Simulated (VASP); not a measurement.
# NaHgH3 (P6_3/mmc) in VASP: single point with PBE

Aim: the single point of NaHgH3 with PBE.

Program: VASP 6.6.1. These are calculated values, not measurements. Logs are shortened: lines on timing, memory, paths and dates and some standing lists are left out, and cuts for length are marked.

## Step 1: The cell of the first run

It takes space group P6_3/mmc (No. 194, hexagonal). Conventional cell: a = 5.093 Å, b = 5.093 Å, c = 6.081 Å, α = 90.00°, β = 90.00°, γ = 120.00°. Na (site symmetry -6m2) has 12 H at 2.55 to 3.39 Å and 6 Hg at 3.31 Å within 3.4 Å. Hg (site symmetry -3m) has 6 H at 2.09 Å within 2.8 Å. Within 2.8 Å of H (site symmetry mm2) lie 2 Hg at 2.09 Å and 4 H at 2.49 to 2.60 Å and 2 Na at 2.55 Å.

## Step 2: Single point, PBE

The input, POSCAR:

```
NaHgH3
1.0
    5.0925454291      0.0000000000      0.0000000000
   -2.5462727146      4.4102737115      0.0000000000
    0.0000000000      0.0000000000      6.0806995288
Na Hg H
2 2 6
Direct
    0.3333333333      0.6666666667      0.7500000000
    0.6666666667      0.3333333333      0.2500000000
    0.0000000000      0.0000000000      0.0000000000
    0.0000000000      0.0000000000      0.5000000000
    0.8368939349      0.6737878697      0.7500000000
    0.3262121303      0.1631060651      0.7500000000
    0.8368939349      0.1631060651      0.7500000000
    0.1631060651      0.3262121303      0.2500000000
    0.6737878697      0.8368939349      0.2500000000
    0.1631060651      0.8368939349      0.2500000000
```

The input, INCAR.step1:

```
SYSTEM = NaHgH3
ALGO     = Normal         ! electronic algorithm
EDIFF    = 1E-6           ! SCF threshold, eV
ENCUT    = 520            ! plane-wave cutoff, eV
GGA      = PE             ! functional
ISIF     = 2              ! what is computed and relaxed
ISMEAR   = 0              ! smearing method
LASPH    = .True.         ! aspherical terms in the spheres
LCHARG   = .True.         ! write CHGCAR
LREAL    = .False.        ! projectors in reciprocal space
LWAVE    = .False.        ! write WAVECAR
NBANDS   = 33             ! bands
NELM     = 60             ! most SCF steps
PREC     = Accurate       ! precision mode
SIGMA    = 0.1            ! smearing width, eV
```

The input, KPOINTS.step1:

```
k-points
0
Gamma
  12 12 8
  0 0 0
```

The input, INCAR.step2:

```
SYSTEM = NaHgH3
ALGO     = Normal         ! electronic algorithm
EDIFF    = 1E-6           ! SCF threshold, eV
ENCUT    = 520            ! plane-wave cutoff, eV
GGA      = PE             ! functional
ICHARG   = 11             ! starting density
ISIF     = 2              ! what is computed and relaxed
ISMEAR   = -5             ! smearing method
LASPH    = .True.         ! aspherical terms in the spheres
LCHARG   = .False.        ! write CHGCAR
LORBIT   = 10             ! projections on sites
LREAL    = .False.        ! projectors in reciprocal space
LWAVE    = .False.        ! write WAVECAR
NEDOS    = 1001           ! points of the DOS
NELM     = 60             ! most SCF steps
PREC     = Accurate       ! precision mode
SIGMA    = 0.1            ! smearing width, eV
```

The input, KPOINTS.step2:

```
k-points
0
Gamma
  18 18 12
  0 0 0
```

Potentials or basis: VASP PAW PBE potentials, release 64 (Na_pv, Hg, H).

Started as:

```sh
$ cat potpaw_PBE.64/Na_pv/POTCAR potpaw_PBE.64/Hg/POTCAR potpaw_PBE.64/H/POTCAR > POTCAR
$ cp INCAR.step1 INCAR
$ cp KPOINTS.step1 KPOINTS
$ mpirun -np 1 vasp_std > vasp.out
$ cp INCAR.step2 INCAR
$ cp KPOINTS.step2 KPOINTS
$ mpirun -np 1 vasp_std > vasp.out
```

OUTCAR:

```text
SYSTEM = NaHgH3
   EDIFF = 1E-6
   ENCUT = 520
   GGA = PE
   ICHARG = 11
   ISIF = 2
   ISMEAR = -5
   LASPH = .True.
   LORBIT = 10
   LREAL = .False.
   NELM = 60
   PREC = Accurate

 ion  position               nearest neighbor table
   1  0.333  0.667  0.750-   3 3.31   4 3.31   3 3.31   4 3.31   3 3.31   4 3.31
   2  0.667  0.333  0.250-   3 3.31   4 3.31   3 3.31   4 3.31   3 3.31   4 3.31
   3  0.000  0.000  0.000-   7 2.09  10 2.09   9 2.09   6 2.09   5 2.09   8 2.09   4 3.04   4 3.04
                             1 3.31   2 3.31   2 3.31   1 3.31   2 3.31   1 3.31
   4  0.000  0.000  0.500-   7 2.09  10 2.09   9 2.09   6 2.09   5 2.09   8 2.09   3 3.04   3 3.04
                             1 3.31   2 3.31   2 3.31   1 3.31   2 3.31   1 3.31
   5  0.837  0.674  0.750-   3 2.09   4 2.09
   6  0.326  0.163  0.750-   3 2.09   4 2.09
   7  0.837  0.163  0.750-   3 2.09   4 2.09
   8  0.163  0.326  0.250-   3 2.09   4 2.09
   9  0.674  0.837  0.250-   3 2.09   4 2.09
  10  0.163  0.837  0.250-   3 2.09   4 2.09

  LATTYP: Found a hexagonal cell.
 ALAT       =     5.0925454291
 C/A-ratio  =     1.1940393293

  Lattice vectors:

 A1 = (   5.0925454291,   0.0000000000,   0.0000000000)
 A2 = (  -2.5462727146,   4.4102737115,   0.0000000000)
 A3 = (   0.0000000000,   0.0000000000,   6.0806995288)

Analysis of symmetry for initial positions (statically):
=====================================================================
 Subroutine PRICEL returns:
 Original cell was already a primitive cell.

 Routine SETGRP: Setting up the symmetry group for a
 hexagonal supercell.

 Subroutine GETGRP returns: Found 24 space group operations
 (whereof 12 operations were pure point group operations)
 out of a pool of 24 trial point group operations.

The static configuration has the point symmetry D_3d.
 The point group associated with its full space group is D_6h.

Analysis of symmetry for dynamics (positions and initial velocities):
=====================================================================
 Subroutine PRICEL returns:
 Original cell was already a primitive cell.

 Routine SETGRP: Setting up the symmetry group for a
 hexagonal supercell.

 Subroutine GETGRP returns: Found 24 space group operations
 (whereof 12 operations were pure point group operations)
 out of a pool of 24 trial point group operations.

The dynamic configuration has the point symmetry D_3d.
 The point group associated with its full space group is D_6h.

 Subroutine INISYM returns: Found 24 space group operations
 (whereof 12 operations are pure point group operations),
 and found     1 'primitive' translations

----------------------------------------------------------------------------------------

                                     Primitive cell

  volume of cell :     136.5696

  direct lattice vectors                    reciprocal lattice vectors
     5.092545429  0.000000000  0.000000000     0.196365455  0.113371648  0.000000000
    -2.546272715  4.410273712  0.000000000     0.000000000  0.226743297  0.000000000
     0.000000000  0.000000000  6.080699529     0.000000000  0.000000000  0.164454763

  length of vectors
     5.092545429  5.092545429  6.080699529     0.226743297  0.226743297  0.164454763

  position of ions in fractional coordinates (direct lattice)
     0.333333333  0.666666667  0.750000000
     0.666666667  0.333333333  0.250000000
     0.000000000  0.000000000  0.000000000
     0.000000000  0.000000000  0.500000000
     0.836893935  0.673787870  0.750000000
     0.326212130  0.163106065  0.750000000
     0.836893935  0.163106065  0.750000000
     0.163106065  0.326212130  0.250000000
     0.673787870  0.836893935  0.250000000
     0.163106065  0.836893935  0.250000000

  ion indices of the primitive-cell ions
   primitive index   ion index
                 1           1
                 2           2
                 3           3
                 4           4
                 5           5
                 6           6
                 7           7
                 8           8
                 9           9
                10          10

----------------------------------------------------------------------------------------

 KPOINTS: k-points

Automatic generation of k-mesh.
 Grid dimensions read from file:
 generate k-points for:   18   18   12

 Generating k-lattice:

  Cartesian coordinates                     Fractional coordinates (reciprocal lattice)
     0.010909192  0.006298425  0.000000000     0.055555556 -0.000000000  0.000000000
     0.000000000  0.012596850  0.000000000     0.000000000  0.055555556  0.000000000
     0.000000000  0.000000000  0.013704564     0.000000000  0.000000000  0.083333333

  Length of vectors
     0.012596850  0.012596850  0.013704564

  Shift w.r.t. Gamma in fractional coordinates (k-lattice)
     0.000000000  0.000000000  0.000000000

 TETIRR: Found   3954 inequivalent tetrahedra from    23328

 Subroutine IBZKPT returns following result:
 ===========================================

 Found    259 irreducible k-points:

 Following reciprocal coordinates:
            Coordinates               Weight
  0.000000  0.000000  0.000000      1.000000
  0.055556 -0.000000  0.000000      6.000000
  0.111111 -0.000000  0.000000      6.000000
  0.166667 -0.000000  0.000000      6.000000
  0.222222 -0.000000  0.000000      6.000000
  0.277778  0.000000  0.000000      6.000000
[... 16 lines left out ...]
  0.333333  0.111111  0.000000     12.000000
  0.388889  0.111111  0.000000     12.000000
 [... further k-points ...]
   k-points           NKPTS =    259   k-points in BZ     NKDIM =    259   number of bands    NBANDS=     28
   number of dos      NEDOS =   1001   number of ions     NIONS =     10
   total plane-waves  NPLWV =  76800
   dimension x,y,z NGX =    40 NGY =   40 NGZ =   48
   dimension x,y,z NGXF=    80 NGYF=   80 NGZF=   96
   ions per type =               2   2   6
   NGX,Y,Z   is equivalent  to a cutoff of  13.06, 13.06, 13.12 a.u.
   NGXF,Y,Z  is equivalent  to a cutoff of  26.12, 26.12, 26.25 a.u.
 SYSTEM =  NaHgH3
   PREC   = accura    normal or accurate (medium, high low for compatibility)
   ISTART =      0    job   : 0-new  1-cont  2-samecut
   ICHARG =     11    charge: 1-file 2-atom 10-const
   ISPIN  =      1    spin polarized calculation?
   LNONCOLLINEAR =      F non collinear calculations
   LSORBIT =      F    spin-orbit coupling
   LASPH  =      T    aspherical Exc in radial PAW
   ENCUT  =  520.0 eV  38.22 Ry    6.18 a.u.   9.47  9.47 11.31*2*pi/ulx,y,z
   NELM   =     60;   NELMIN=  2; NELMDL=  0     # of ELM steps
   EDIFF  = 0.1E-05   stopping-criterion for ELM
   LREAL  =      F    real-space projection
   EDIFFG = 0.1E-04   stopping-criterion for IOM
   NSW    =      0    number of steps for IOM
   IBRION =     -1    ionic relax: 0-MD 1-quasi-New 2-CG
   NFREE  =      0    steps in history (QN), initial steepest desc. (CG)
   ISIF   =      2    stress and relaxation
   ISYM   =      2    0-nonsym 1-usesym 2-fastsym
   POTIM  = 0.5000    time-step for ionic-motion
   TEBEG  =    0.0;   TEEND  =   0.0 temperature during run
   PSTRESS=    0.0 pullay stress
   NELECT =      44.0000    total number of electrons
   NUPDOWN=      -1.0000    fix difference up-down
   EMIN   =  10.00;   EMAX   =-10.00  energy-range for DOS
   EFERMI =   0.00;   METHOD = LEGACY
   ISMEAR =    -5;   SIGMA  =   0.10  broadening in eV -4-tet -1-fermi 0-gaus
   EFERMI_NEDOS =   21; number of points for ismear=-14 and -15
   IALGO  =     38    algorithm
   IMIX   =      4    mixing-type and parameters
     AMIX     =   0.40;   BMIX     =  1.00
     AMIX_MAG =   1.60;   BMIX_MAG =  1.00
  volume/ion in A,a.u.               =      13.66        92.16
  Fermi-wavevector in a.u.,A,eV,Ry     =   1.122297  2.120833 17.137219  1.259550
  Thomas-Fermi vector in A             =   2.258956
   LORBIT       =     10    0 simple, 1 ext, 2 COOP (PROOUT), +10 PAW based schemes
   GGA     = PE    functional components
   LHFCALC =     F    Hartree Fock is set to
   AEXX    =    0.0000 exact exchange contribution
   IVDW    =     0    specifies the selected vdW correction
   LEPSILON=     F    determine dielectric tensor
   LRPA    =     F    only Hartree local field effects (RPA)
 non-spin polarized calculation
 Fermi weights with tetrahedron method with Bloechl corrections
  energy-cutoff  :      520.00
  volume of cell :      136.57
 maximum number of plane-waves:      3706
 NGX is ok and might be reduce to    40

 number of electron      44.0000011 magnetization

 Free energy of the ion-electron system (eV)
  ---------------------------------------------------
  ext. energy  EPLUGINS =         0.00000000
  ---------------------------------------------------
  free energy    TOTEN  =       -19.22915967 eV

  energy without entropy =      -19.22915967  energy(sigma->0) =      -19.22915967

 E-fermi :   0.8624     XC(G=0):  -8.5781

 val. band max:        0.8567344547   @ k =   0.0556   0.0556   0.2500
 cond. band min:       0.7649584494   @ k =   0.3333   0.1111   0.2500
 fundamental gap:     -0.0917760054
 Fermi energy:         0.8624098650

 k-point     1 :       0.0000    0.0000    0.0000
  band No.  band energies     occupation
      1     -23.4848      2.00000
      2     -23.4777      2.00000
      3     -23.4512      2.00000
      4     -23.4512      2.00000
      5     -23.4484      2.00000
      6     -23.4484      2.00000
[... 20 lines left out ...]
     27       5.9642      0.00000
[... 691 lines left out ...]
      6     -23.4487      2.00000
[... 20 lines left out ...]
     27       4.9448      0.00000
     28       6.7398      0.00000

 [... further k-points ...]
[... 5 lines left out ...]
  --------------------------------------------------------------------------------------
  -------------------------------------------------------------------------------------
  Total        0.0611891      0.0611891     -0.2199850     -0.0000000      0.0000000      0.0000000
  in kB        0.7178450      0.7178450     -2.5807725     -0.0000000      0.0000000      0.0000000
  external PRESSURE =      -0.3816942 kB  Pullay stress =       0.0000000 kB

 VOLUME and BASIS-vectors are now :
 -----------------------------------------------------------------------------
  energy-cutoff  :      520.00
  volume of cell :      136.57
      direct lattice vectors                 reciprocal lattice vectors
     5.092545429  0.000000000  0.000000000     0.196365455  0.113371648  0.000000000
    -2.546272715  4.410273712  0.000000000     0.000000000  0.226743297  0.000000000
     0.000000000  0.000000000  6.080699529     0.000000000  0.000000000  0.164454763

 POSITION                                       TOTAL-FORCE (eV/Angst)
 -----------------------------------------------------------------------------------
     -0.00000      2.94018      4.56052         0.000000     -0.000000      0.000000
      2.54627      1.47009      1.52017        -0.000000     -0.000000      0.000000
      0.00000      0.00000      0.00000         0.000000     -0.000000      0.000000
      0.00000      0.00000      3.04035         0.000000     -0.000000      0.000000
      2.54627      2.97159      4.56052         0.000000     -0.040870      0.000000
      1.24594      0.71934      4.56052         0.035394      0.020435     -0.000000
      3.84661      0.71934      4.56052        -0.035394      0.020435     -0.000000
     -0.00000      1.43868      1.52017        -0.000000      0.040870     -0.000000
      1.30034      3.69093      1.52017        -0.035394     -0.020435      0.000000
     -1.30034      3.69093      1.52017         0.035394     -0.020435      0.000000
 -----------------------------------------------------------------------------------
    total drift:                               -0.000000      0.000000     -0.000000

  FREE ENERGIE OF THE ION-ELECTRON SYSTEM (eV)
  ---------------------------------------------------
  free  energy   TOTEN  =       -19.2291596671 eV

  energy  without entropy=      -19.2291596671  energy(sigma->0) =      -19.22915967

 total charge

# of ion       s       p       d       tot
------------------------------------------
    1        0.040   5.973   0.000   6.013
    2        0.040   5.973   0.000   6.013
    3        0.789   0.448   9.295  10.531
    4        0.789   0.448   9.295  10.531
    5        0.458   0.009   0.000   0.467
    6        0.458   0.009   0.000   0.467
    7        0.458   0.009   0.000   0.467
    8        0.458   0.009   0.000   0.467
    9        0.458   0.009   0.000   0.467
   10        0.458   0.009   0.000   0.467
--------------------------------------------------
tot          4.409  12.892  18.590  35.891
```

It took 23 min on 1 thread of Intel Xeon 8259CL, shared host; peak memory 0.89 GiB.

Results:

| Property | Result |
| --- | --- |
| Valence electrons inside the program's atomic spheres | Na 6.01; Hg 10.53; H 0.47 |

Levels at points of the mesh, in eV from the Fermi level:
```
           k point  band 18  band 19  band 20  band 21  band 22  band 23  band 24  band 25  band 26  band 27
(0.00, 0.00, 0.00)    -5.44    -2.79    -2.79    -2.19     0.78     0.78     2.42     4.52     5.10     5.10
(0.50, 0.00, 0.00)    -4.89    -4.54    -3.12    -1.63    -0.94     0.92     1.81     3.32     3.95     4.09
(0.00, 0.00, 0.50)    -6.83    -1.08    -1.08    -1.08    -1.08     1.45     1.45     3.90     3.90     4.80
(0.50, 0.00, 0.50)    -6.35    -2.99    -2.99    -1.36    -1.36     2.39     2.39     2.85     2.85     6.07
```

Caveat: spin-orbit coupling is left out, which moves the levels of the heavy elements.
